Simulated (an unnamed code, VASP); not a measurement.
## One calculation of Si2W, two programs

```
W Si
1.0
    -1.60000    1.60000    3.90000
     1.60000   -1.60000    3.90000
     1.60000    1.60000   -3.90000
W Si
1 2
Cartesian
  0.0000 0.0000 0.0000
  0.0000 0.0000 2.6130
  0.0000 0.0000 5.1870
```

Alike in both runs: task single point; functional r2SCAN; dispersion rVV10; k mesh 8 × 8 × 8; occupations gaussian, width 0.1 eV; no spin polarisation.

|  | VASP | unnamed code |
| --- | --- | --- |
| version | VASP 6.6.1 | unnamed code |
| potentials or method | VASP PAW PBE potentials, release 64 (W_sv, Si) | scalar-relativistic, plane waves, PAW |
| plane-wave cutoff (eV) | 550 | 500 |
| valence electrons in the cell | 22 | 22 |

|  | VASP | unnamed code | unnamed code less VASP |
| --- | --- | --- | --- |
| gap on the k mesh at the Fermi level (eV) | none | none | - |
| pressure (GPa) | 1.2 | 0.7 | -0.57 |
| traceless stress, the component that is largest in VASP (GPa) | -1.03 | -0.84 | +0.188 |
| rms of the force components (eV/Å) | 0.012 | 0.006 | -0.0058 |

VASP's potentials were made for PBE, not for r2SCAN. Atom by atom the forces differ by 0.006 eV/Å (rms over components). A gap of «none» marks a metal or a gap that the smearing closes.

Spin-orbit coupling is off throughout.

Time and hardware:

- unnamed code: 4 s of wall time on 2 threads of an Intel Xeon 6975P-C (Granite Rapids), started by `dft run input.yaml --threads 2 --pin off --max-ram 5120MiB --backend cpu --events-out ev --progress --plain --runs-dir out`.

Each run was timed once on a shared host, so it is rough. A run may also have computed things that aren't shown. The unnamed code was a development build.
